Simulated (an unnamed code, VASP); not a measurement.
# One calculation of CdSe, two programs

```xyz
4
Lattice="4.3838 0.0000 0.0000 -2.1919 3.7965 0.0000 0.0000 0.0000 7.1529" Properties=species:S:1:pos:R:3 pbc="T T T"
Cd    2.1919    1.2655   -0.0027
Cd    0.0000    2.5310    3.5737
Se    2.1919    1.2655    2.6851
Se    0.0000    2.5310    6.2616
```

Alike in both runs: functional PBE; k mesh 12 × 12 × 6; occupations gaussian, width 0.02 eV; no spin polarisation.

The unnamed code relaxed the structure, and its values are those at the end. VASP's run is a single point on that final structure, the one shown.

|  | VASP | unnamed code |
| --- | --- | --- |
| version | VASP 6.6.1 | unnamed code |
| potentials or method | VASP PAW PBE potentials, release 64 (Cd, Se) | scalar-relativistic, plane waves, PAW |
| plane-wave cutoff (eV) | 520 | 420 |
| valence electrons in the cell | 36 | 72 |

|  | VASP | unnamed code | unnamed code less VASP |
| --- | --- | --- | --- |
| gap on the k mesh at the Fermi level (eV) | 0.54 | 0.54 | +0.002 |
| least direct gap on the mesh (eV) | 0.54 | 0.54 | +0.002 |
| pressure (GPa) | 0.2 | 0.0 | -0.24 |

VASP's potentials hold 36 valence electrons a cell and the unnamed code's 72, so a difference there can come from the potentials and not from the codes.

Cost of the runs:

|  | unnamed code | VASP |
| --- | --- | --- |
| wall time | 46 s | not given |
| run on | 1 thread | 1 core |
| processor | Intel Xeon Platinum 8488C (Sapphire Rapids) | Intel Xeon Platinum 8375C (Ice Lake) |
| launch command | `dft run input.yaml --threads 1 --pin off --max-ram 2560MiB --backend cpu --events-out ev --progress --plain --runs-dir out` | `mpirun -np 1 vasp_std > vasp.out` |

Each run was timed once on a shared host, so it is rough. The unnamed code's time covers its whole relaxation, of 2 steps. The unnamed code was a development build. These times show the scale of the cost.
